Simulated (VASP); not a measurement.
A run of VASP 6.6.1 is set up as follows.

Contents of INCAR:

```
ALGO = Normal ; EDIFF = 1E-6
ENCUT = 520 ; GGA = PE
ISIF = 2 ; ISMEAR = 0
ISPIN = 2 ; LASPH = True
LCHARG = False ; LMAXMIX = 4
LORBIT = 11 ; LREAL = False
LWAVE = False ; MAGMOM = 0 0 0 4
NBANDS = 40 ; NELM = 150
PREC = Accurate ; SIGMA = 0.1
```

KPOINTS

```
k-points
0
Gamma
  4 4 4
```

The input POSCAR:

```
MnPb3
1.0
    4.5339003520      0.0000000000      0.0000000000
    0.0000000000      4.5339003520      0.0000000000
    0.0000000000      0.0000000000      4.5339003520
Pb Mn
3 1
Direct
    0.0000000000      0.5000000000      0.5000000000
    0.5000000000      0.0000000000      0.5000000000
    0.5000000000      0.5000000000      0.0000000000
    0.0000000000      0.0000000000      0.0000000000
```

Potentials or basis: VASP PAW PBE potentials, release 64 (Pb_d, Mn_pv).

The run is started by

```bash
$ cat potpaw_PBE.64/Pb_d/POTCAR potpaw_PBE.64/Mn_pv/POTCAR > POTCAR
$ mpirun -np 1 vasp_std > vasp.out
```

Question: Estimate the net moment.

Answer: 4.18 μB per cell.

Question: Estimate the pressure.

Answer: 11.5 GPa.

Caveat: the cell stands under pressure.

Cost: the PBE single point behind this (4 atoms in its input) took 76 s of wall time on one MPI rank of Intel Xeon Platinum 8375C (Ice Lake). The host was shared, so the time is rough.
